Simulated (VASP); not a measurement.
# AcAs (Fm-3m) in VASP: further runs

AcAs is run at these levels: r2SCAN, PBE; tasks: single point.

Everything below comes from runs of VASP 6.6.1. Logs are shortened: lines on timing, memory, paths and dates and some standing lists are left out, and cuts for length are marked.

**1. The cell of the first run**

The structure is cubic, space group Fm-3m (No. 225). The conventional cell has a = 6.442 Å, b = 6.442 Å, c = 6.442 Å, α = 90.00°, β = 90.00°, γ = 90.00°. Within 4.2 Å of Ac (site symmetry m-3m) lie 6 As at 3.22 Å. As (site symmetry m-3m) has 6 Ac at 3.22 Å within 4.2 Å.

**2. Single point, r2SCAN**

Contents of POSCAR:

```
AcAs
1.0
    0.0000000000      3.2212378755      3.2212378755
    3.2212378755      0.0000000000      3.2212378755
    3.2212378755      3.2212378755      0.0000000000
Ac As
1 1
Direct
    0.5000000000      0.5000000000      0.5000000000
    0.0000000000      0.0000000000      0.0000000000
```

Contents of INCAR.step1:

```
SYSTEM = AcAs
PREC = Accurate
ENCUT = 520
ISMEAR = 0
SIGMA = 0.05
LREAL = .False.
LASPH = .True.
NELM = 100
NBANDS = 15
GGA = PE
ALGO = Normal
EDIFF = 1E-4
LWAVE = .True.
LCHARG = .False.
```

Contents of INCAR.step2:

```
SYSTEM = AcAs
PREC = Accurate
ENCUT = 520
EDIFF = 1E-6
ISMEAR = 0
SIGMA = 0.05
LREAL = .False.
LASPH = .True.
NELM = 100
ALGO = Normal
ISIF = 2
LWAVE = .False.
LCHARG = .False.
METAGGA = R2SCAN
LMIXTAU = .True.
NBANDS = 15
ISTART = 1
```

Contents of KPOINTS:

```
Automatic mesh
0
Gamma
  10 10 10
  0 0 0
```

Potentials or basis: VASP PAW PBE potentials, release 64 (Ac, As).

Launch:

```bash
$ cat potpaw_PBE.64/Ac/POTCAR potpaw_PBE.64/As/POTCAR > POTCAR
$ cp INCAR.step1 INCAR
$ mpirun -np 1 vasp_std > vasp.out
$ cp INCAR.step2 INCAR
$ mpirun -np 1 vasp_std > vasp.out
```

OUTCAR:

```text
SYSTEM = AcAs
   PREC = Accurate
   ENCUT = 520
   EDIFF = 1E-6
   ISMEAR = 0
   LREAL = .False.
   LASPH = .True.
   NELM = 100
   ISIF = 2
   METAGGA = R2SCAN
   ISTART = 1

 ion  position               nearest neighbor table
   1  0.500  0.500  0.500-   2 3.22   2 3.22   2 3.22   2 3.22   2 3.22   2 3.22
   2  0.000  0.000  0.000-   1 3.22   1 3.22   1 3.22   1 3.22   1 3.22   1 3.22

  LATTYP: Found a face centered cubic cell.
 ALAT       =     6.4424757510

  Lattice vectors:

 A1 = (   0.0000000000,   3.2212378755,   3.2212378755)
 A2 = (   3.2212378755,   0.0000000000,   3.2212378755)
 A3 = (   3.2212378755,   3.2212378755,   0.0000000000)

Analysis of symmetry for initial positions (statically):
=====================================================================
 Subroutine PRICEL returns:
 Original cell was already a primitive cell.

 Routine SETGRP: Setting up the symmetry group for a
 face centered cubic supercell.

 Subroutine GETGRP returns: Found 48 space group operations
 (whereof 48 operations were pure point group operations)
 out of a pool of 48 trial point group operations.

The static configuration has the point symmetry O_h .

Analysis of symmetry for dynamics (positions and initial velocities):
=====================================================================
 Subroutine PRICEL returns:
 Original cell was already a primitive cell.

 Routine SETGRP: Setting up the symmetry group for a
 face centered cubic supercell.

 Subroutine GETGRP returns: Found 48 space group operations
 (whereof 48 operations were pure point group operations)
 out of a pool of 48 trial point group operations.

The dynamic configuration has the point symmetry O_h .

 Subroutine INISYM returns: Found 48 space group operations
 (whereof 48 operations are pure point group operations),
 and found     1 'primitive' translations

----------------------------------------------------------------------------------------

                                     Primitive cell

  volume of cell :      66.8495

  direct lattice vectors                    reciprocal lattice vectors
     0.000000000  3.221237875  3.221237875    -0.155219831  0.155219831  0.155219831
     3.221237875  0.000000000  3.221237875     0.155219831 -0.155219831  0.155219831
     3.221237875  3.221237875  0.000000000     0.155219831  0.155219831 -0.155219831

  length of vectors
     4.555518291  4.555518291  4.555518291     0.268848634  0.268848634  0.268848634

  position of ions in fractional coordinates (direct lattice)
[... 85 lines left out ...]
   ISIF   =      2    stress and relaxation
   ISYM   =      2    0-nonsym 1-usesym 2-fastsym
   POTIM  = 0.5000    time-step for ionic-motion
   TEBEG  =    0.0;   TEEND  =   0.0 temperature during run
   PSTRESS=    0.0 pullay stress
   NELECT =      16.0000    total number of electrons
   NUPDOWN=      -1.0000    fix difference up-down
   EMIN   =  10.00;   EMAX   =-10.00  energy-range for DOS
[... 5 lines left out ...]
     AMIX     =   0.40;   BMIX     =  1.00
     AMIX_MAG =   1.60;   BMIX_MAG =  1.00
  volume/ion in A,a.u.               =      33.42       225.56
  Fermi-wavevector in a.u.,A,eV,Ry     =   1.016441  1.920794 14.056881  1.033152
  Thomas-Fermi vector in A             =   2.149784
   LORBIT       =      0    0 simple, 1 ext, 2 COOP (PROOUT), +10 PAW based schemes
   METAGGA = R2SCAN    functional components
   LHFCALC =     F    Hartree Fock is set to
   AEXX    =    0.0000 exact exchange contribution
   IVDW    =     0    specifies the selected vdW correction
   LEPSILON=     F    determine dielectric tensor
   LRPA    =     F    only Hartree local field effects (RPA)
 non-spin polarized calculation
 Gauss-broadening in eV      SIGMA  =   0.05
  energy-cutoff  :      520.00
  volume of cell :       66.85
 maximum number of plane-waves:      1829
 NGX is ok and might be reduce to    36
   NGX = 17   NGY = 17   NGZ = 17

 number of electron      16.0000000 magnetization

 Free energy of the ion-electron system (eV)
  ---------------------------------------------------
  ext. energy  EPLUGINS =         0.00000000
  ---------------------------------------------------
  free energy    TOTEN  =       -86.89771146 eV

  energy without entropy =      -86.89771145  energy(sigma->0) =      -86.89771145

 E-fermi :   4.8399     XC(G=0):  -9.8492

 val. band max:        4.6682501928   @ k =   0.0000   0.0000   0.0000
 cond. band min:       5.0114908870   @ k =   0.5000   0.5000   0.0000
 fundamental gap:      0.3432406942
 Fermi energy:         4.8398687237

 k-point     1 :       0.0000    0.0000    0.0000
  band No.  band energies     occupation
      1     -30.9120      2.00000
      2     -10.0900      2.00000
      3     -10.0900      2.00000
      4     -10.0900      2.00000
      5      -5.4568      2.00000
      6       4.6682      2.00000
      7       4.6682      2.00000
      8       4.6683      2.00000
      9       6.8821      0.00000
     10       6.8821      0.00000
     11       6.8821      0.00000
     12       7.5891      0.00000
     13       7.9194      0.00000
     14       7.9194      0.00000
[... 401 lines left out ...]
      2     -10.5093      2.00000
      3     -10.2411      2.00000
      4     -10.2237      2.00000
      5      -4.8352      2.00000
      6       2.8317      2.00000
      7       4.0357      2.00000
      8       4.2079      2.00000
      9       5.5871      0.00000
     10       9.0794      0.00000
     11       9.2455      0.00000
     12      10.0227      0.00000
     13      10.0408      0.00000
     14      10.8225      0.00000
     15      10.9347      0.00000

 [... further k-points ...]

------------------------ aborting loop because EDIFF is reached ----------------------------------------

  FORCE on cell =-STRESS in cart. coord.  units (eV):
  Direction    XX          YY          ZZ          XY          YZ          ZX
  --------------------------------------------------------------------------------------
  -------------------------------------------------------------------------------------
  Total       -0.0269445     -0.0269445     -0.0269445     -0.0000000      0.0000000     -0.0000000
  in kB       -0.6457776     -0.6457776     -0.6457776     -0.0000000      0.0000000     -0.0000000
  external PRESSURE =      -0.6457776 kB  Pullay stress =       0.0000000 kB

 VOLUME and BASIS-vectors are now :
 -----------------------------------------------------------------------------
  energy-cutoff  :      520.00
  volume of cell :       66.85
      direct lattice vectors                 reciprocal lattice vectors
     0.000000000  3.221237875  3.221237875    -0.155219831  0.155219831  0.155219831
     3.221237875  0.000000000  3.221237875     0.155219831 -0.155219831  0.155219831
     3.221237875  3.221237875  0.000000000     0.155219831  0.155219831 -0.155219831

 POSITION                                       TOTAL-FORCE (eV/Angst)
 -----------------------------------------------------------------------------------
      3.22124      3.22124      3.22124        -0.000000      0.000000      0.000000
      0.00000      0.00000      0.00000         0.000000     -0.000000     -0.000000
 -----------------------------------------------------------------------------------
    total drift:                                0.000000      0.000000      0.000000

  FREE ENERGIE OF THE ION-ELECTRON SYSTEM (eV)
  ---------------------------------------------------
  free  energy   TOTEN  =       -86.8977114554 eV

  energy  without entropy=      -86.8977114542  energy(sigma->0) =      -86.89771145
```

OUTCAR.step1:

```text
SYSTEM = AcAs
   PREC = Accurate
   ENCUT = 520
   ISMEAR = 0
   LREAL = .False.
   LASPH = .True.
[... 654 lines left out ...]
      3.22124      3.22124      3.22124         0.000000      0.000000      0.000000
      0.00000      0.00000      0.00000        -0.000000     -0.000000     -0.000000
 -----------------------------------------------------------------------------------
    total drift:                                0.000000      0.000000      0.000000

  FREE ENERGIE OF THE ION-ELECTRON SYSTEM (eV)
  ---------------------------------------------------
  free  energy   TOTEN  =       -11.6974290646 eV

  energy  without entropy=      -11.6972594855  energy(sigma->0) =      -11.69734428
```

OSZICAR.step1:

```text
N       E                     dE             d eps       ncg     rms          rms(c)
DAV:   1     0.112266626351E+03    0.11227E+03   -0.62444E+03  1410   0.936E+02
DAV:   2     0.122010354755E+01   -0.11105E+03   -0.10574E+03  1450   0.227E+02
DAV:   3    -0.114695630772E+02   -0.12690E+02   -0.12226E+02  2471   0.743E+01
DAV:   4    -0.120925613817E+02   -0.62300E+00   -0.62160E+00  2241   0.146E+01
DAV:   5    -0.121136424938E+02   -0.21081E-01   -0.21078E-01  2221   0.220E+00    0.139E+01
DAV:   6    -0.117037172721E+02    0.40993E+00   -0.85430E-01  1970   0.380E+00    0.928E+00
DAV:   7    -0.117039913677E+02   -0.27410E-03   -0.44688E-01  2409   0.320E+00    0.259E+00
DAV:   8    -0.116979702958E+02    0.60211E-02   -0.79208E-02  2017   0.127E+00    0.328E-01
DAV:   9    -0.116973544668E+02    0.61583E-03   -0.81897E-03  1991   0.525E-01    0.158E-01
DAV:  10    -0.116974290646E+02   -0.74598E-04   -0.52451E-04  1928   0.151E-01
   1 F= -.11697429E+02 E0= -.11697344E+02  d E =-.169579E-03
```

Run time: 3 min. Hardware: 1 thread of AMD EPYC 9R45 (Zen 5), shared host; peak memory 0.23 GiB.

What came out:

```yaml
Free_energy: -86.8977 eV
Pressure: -0.1 GPa
Band_gap_on_the_k_mesh: 0.34 eV (least direct gap 0.56 eV)
```

Levels at points of the mesh, in eV from the valence-band top:
```tsv
k point	band 4	band 5	band 6	band 7	band 8	band 9	band 10	band 11	band 12	band 13
(0.00, 0.00, 0.00)	-14.76	-10.13	0.00	0.00	0.00	2.21	2.21	2.21	2.92	3.25
(0.50, 0.00, 0.00)	-14.79	-8.74	-3.21	-1.63	-1.63	3.66	5.02	5.05	5.05	5.24
(0.50, 0.50, 0.00)	-14.94	-9.74	-0.93	-0.22	-0.22	0.34	4.54	4.85	5.84	5.98
```

Caveat: the PAW data sets were made with another functional, which shifts forces and pressure a little; spin-orbit coupling is left out, which moves the levels of the heavy elements. A k mesh can miss the band edges.

**3. Single point, PBE**

This run uses another cell than the first one, of 40.01 Å³/atom.

Contents of INCAR:

```
SYSTEM = AcAs
PREC = Accurate ; ENCUT = 520
EDIFF = 1E-7 ; ISMEAR = 0
SIGMA = 0.05 ; LREAL = .FALSE.
LASPH = .TRUE. ; NELM = 100
ALGO = Normal ; ISIF = 2
LWAVE = .FALSE. ; LCHARG = .FALSE.
GGA = PE ; NBANDS = 15
```

Contents of KPOINTS:

```
regular mesh
0
G
  6 6 6
  0 0 0
```

Contents of POSCAR:

```
AcAs
1.0
    0.0000000000      3.4201652850      3.4201652850
    3.4201652850      0.0000000000      3.4201652850
    3.4201652850      3.4201652850      0.0000000000
Ac As
1 1
Direct
    0.5000000000      0.5000000000      0.5000000000
    0.0000000000      0.0000000000      0.0000000000
```

Potentials or basis: VASP PAW PBE potentials, release 64 (Ac, As).

Launch:

```bash
$ cat potpaw_PBE.64/Ac/POTCAR potpaw_PBE.64/As/POTCAR > POTCAR
$ mpirun -np 1 vasp_std > vasp.out
```

Wall time 19 s (1 thread of AMD EPYC 9R45 (Zen 5), shared host); peak memory 0.19 GiB.

Results (log left out):

| Quantity | Value |
| --- | --- |
| Free energy | -11.3290 eV |
| Pressure | -7.4 GPa |
| Band gap on the k mesh | 0.28 eV (least direct gap 0.61 eV) |

Levels at points of the mesh, in eV from the valence-band top:
```
           k point  band 5  band 6  band 7  band 8  band 9  band 10  band 11  band 12
(0.00, 0.00, 0.00)   -9.41    0.00    0.00    0.00    1.25     1.75     1.75     1.75
(0.50, 0.00, 0.00)   -8.65   -2.82   -1.31   -1.31    2.94     3.75     3.82     3.82
(0.50, 0.50, 0.00)   -9.10   -1.13   -0.33   -0.33    0.28     3.04     3.51     4.51
```

Caveat: the cell stands under tension; spin-orbit coupling is left out, which moves the levels of the heavy elements. A k mesh can miss the band edges.
